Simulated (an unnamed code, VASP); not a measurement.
One calculation of Au, two programs

The input POSCAR:

```
Au
1.0
   -1.6387354427      1.6387354427      1.6387354427
    1.6387354427     -1.6387354427      1.6387354427
    1.6387354427      1.6387354427     -1.6387354427
Au
1
Direct
    0.0000000000      0.0000000000      0.0000000000
```

The input INCAR.step1:

```
PREC = Accurate ; ENCUT = 520
EDIFF = 1E-5 ; ISMEAR = 0
SIGMA = 0.05 ; LREAL = F
LASPH = T ; NELM = 100
ALGO = Normal ; ISIF = 2
LWAVE = T ; NBANDS = 12
GGA = PE ; KPAR = 2
```

File INCAR.step2:

```
PREC = Accurate ; ENCUT = 520
EDIFF = 1E-6 ; ISMEAR = 0
SIGMA = 0.05 ; LREAL = F
LASPH = T ; NELM = 100
ALGO = Normal ; ISIF = 2
LWAVE = F ; LCHARG = T
GGA = PE ; LHFCALC = T
HFSCREEN = 0.2079 ; PRECFOCK = Normal
LVHAR = T ; NBANDS = 12
ISTART = 1 ; KPAR = 2
```

KPOINTS

```
regular mesh
0
Gamma
  10 10 10
```

Input for the unnamed code:

```yaml
crystal:
  lattice:
    - [-1.6387354427, 1.6387354427, 1.6387354427]
    - [1.6387354427, -1.6387354427, 1.6387354427]
    - [1.6387354427, 1.6387354427, -1.6387354427]
  atoms:
    - { symbol: Au, position: [0.0, 0.0, 0.0] }
basis:
  ecutwfc: 420
  ecutrho_ratio: 4
kpoints:
  mp_grid: { grid: [10, 10, 10] }
hamiltonian:
  xc: hse06
scf:
  occupations: { method: gaussian, width: 0.05 }
output:
  forces: true
  stress: true
  eigenvalues: true
```

Alike in both runs: task single point; functional HSE06; k mesh 10 × 10 × 10; occupations gaussian, width 0.05 eV; no spin polarisation.

|  | VASP | unnamed code |
| --- | --- | --- |
| version | VASP 6.6.1 | unnamed code |
| potentials or method | VASP PAW PBE potentials, release 64 (Au) | scalar-relativistic, plane waves, PAW |
| plane-wave cutoff (eV) | 520 | 420 |
| valence electrons in the cell | 11 | 19 |

|  | VASP | unnamed code | unnamed code less VASP |
| --- | --- | --- | --- |
| gap on the k mesh at the Fermi level (eV) | none | none | - |
| pressure (GPa) | -0.5 | -0.6 | -0.10 |

A gap of «none» marks a metal or a gap that the smearing closes. VASP's potentials hold 11 valence electrons a cell and the unnamed code's 19, so a difference there can come from the potentials and not from the codes. The unnamed code's warnings: filled band counts differ across k points, stress exchange threshold loose, stress scf threshold loose.

Spin-orbit coupling is off throughout.
